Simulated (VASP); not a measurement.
Input of a VASP 6.6.1 run:

The input INCAR:

```
PREC = Accurate ; ENCUT = 500
EDIFF = 1E-6 ; ISMEAR = -1
SIGMA = 0.02 ; LREAL = F
LASPH = T ; NELM = 120
ALGO = Normal ; ISIF = 2
LWAVE = F ; LCHARG = F
GGA = PS ; NBANDS = 16
GGA_COMPAT = F
```

The input KPOINTS:

```
regular mesh
0
Gamma
  6 6 6
```

The input POSCAR:

```
SiGe
1.0
    3.2101506320      0.0000000000      0.0000000000
    0.0000000000      3.2101506320      0.0000000000
    0.0000000000      0.0000000000      3.2101506320
Ge Si
1 1
Direct
    0.0000000000      0.0000000000      0.0000000000
    0.5000000000      0.5000000000      0.5000000000
```

Potentials or basis: VASP PAW PBE potentials, release 64 (Ge_d, Si).

Launch:

```console
$ cat potpaw_PBE.64/Ge_d/POTCAR potpaw_PBE.64/Si/POTCAR > POTCAR
$ mpirun -np 1 vasp_std > vasp.out
```

(1) What does it give for the pressure?

(2) Predict the band gap on the k mesh.

Results:

(1) 0.9 GPa.

(2) zero (bands 9 and 10 overlap by 5.34 eV).

Caveat: the structure was generated, so it needn't be the stable form of SiGe; the PAW data sets were made with another functional, which shifts forces and pressure a little.

The PBEsol single point behind this (2 atoms in its input) took 20 s on one MPI rank of Intel Xeon 8481C. The host was shared, so the time is rough.
